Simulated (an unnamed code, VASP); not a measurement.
Rb in VASP and in the unnamed code

```xyz
2
Lattice="2.5468 -4.4572 0.0000 2.5468 4.4572 0.0000 0.0000 0.0000 7.7919" Properties=species:S:1:pos:R:3 pbc="T T T"
Rb    2.5468   -2.9952    5.8439
Rb    2.5468    2.9952    1.9480
```

Change from the starting cell: volume 88.451 Å^3 an atom, stretch along c over the lengths across it, relative to the relaxed cell 0.9411.

Alike in both runs: task single point; functional PBE; dispersion D3(BJ); k mesh 12 × 12 × 6; occupations gaussian, width 0.15 eV; no spin polarisation.

|  | VASP | unnamed code |
| --- | --- | --- |
| version | VASP 6.6.1 | unnamed code |
| potentials or method | VASP PAW PBE potentials, release 64 (Rb_sv) | scalar-relativistic, plane waves, PAW |
| plane-wave cutoff (eV) | 520 | 420 |
| valence electrons in the cell | 18 | 18 |

|  | VASP | unnamed code | unnamed code less VASP |
| --- | --- | --- | --- |
| gap on the k mesh at the Fermi level (eV) | none | none | - |
| pressure (GPa) | -0.1 | -0.1 | 0.00 |
| traceless stress, the component that is largest in VASP (GPa) | 0.16 | 0.16 | 0.000 |

A gap of «none» marks a metal or a gap that the smearing closes.

How long it took:

|  | VASP | unnamed code |
| --- | --- | --- |
| wall time | not given | 16 s |
| run on | 1 core | 1 thread |
| processor | Intel Xeon Platinum 8375C (Ice Lake) | Arm Neoverse V2 |
| launch command | `mpirun -np 1 vasp_std > vasp.out` | `dft run input.yaml --threads 1 --pin off --max-ram 2048MiB --backend cpu --events-out ev --progress --plain --runs-dir out` |

Each run was timed once on a host shared with other jobs, which can slow it. A time includes anything else that the run computed. The unnamed code was a development build.
